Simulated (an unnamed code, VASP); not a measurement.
**ScAlSbP3: VASP beside the unnamed code**

```
Sc Al Sb P
1.0
     4.75606    0.00000    0.00000
     0.00000    4.75606    0.00000
     0.00000    0.00000    5.49413
Sc Al Sb P
1 1 1 3
Direct
  0.00000 0.00000 0.00000
  0.50000 0.50000 0.50000
  0.50000 0.50000 0.00000
  0.00000 0.50000 0.50000
  0.50000 0.00000 0.50000
  0.00000 0.00000 0.50000
```

Alike in both runs: functional PBE; k mesh 4 × 4 × 4; occupations gaussian, width 0.1 eV; no spin polarisation.

The unnamed code relaxed the structure, and its values are those at the end. VASP's run is a single point on that final structure, the one shown.

|  | VASP | unnamed code |
| --- | --- | --- |
| version | VASP 6.6.1 | unnamed code |
| potentials or method | VASP PAW PBE potentials, release 64 (Sc_sv, Al, Sb, P) | scalar-relativistic, plane waves, PAW |
| plane-wave cutoff (eV) | 520 | 420 |
| valence electrons in the cell | 34 | 44 |

```tsv
	VASP	unnamed code	unnamed code less VASP
gap on the k mesh at the Fermi level (eV)	none	none	-
pressure (GPa)	-0.1	-0.1	+0.03
```

A gap of «none» marks a metal or a gap that the smearing closes. VASP's potentials hold 34 valence electrons a cell and the unnamed code's 44, so a difference there can come from the potentials and not from the codes.

Neither program's run includes spin-orbit coupling.

Run times:

- unnamed code: 12 s of wall time on 1 thread of an Intel Xeon 6975P-C (Granite Rapids), started by `dft run input.yaml --threads 1 --pin off --max-ram 2560MiB --backend cpu --events-out ev --progress --plain --runs-dir out`.

Each time is that of a single run on a host shared with other jobs, which can slow it. The unnamed code's time covers its whole relaxation, of 5 steps. The unnamed code was a development build. These times show the scale of the cost.
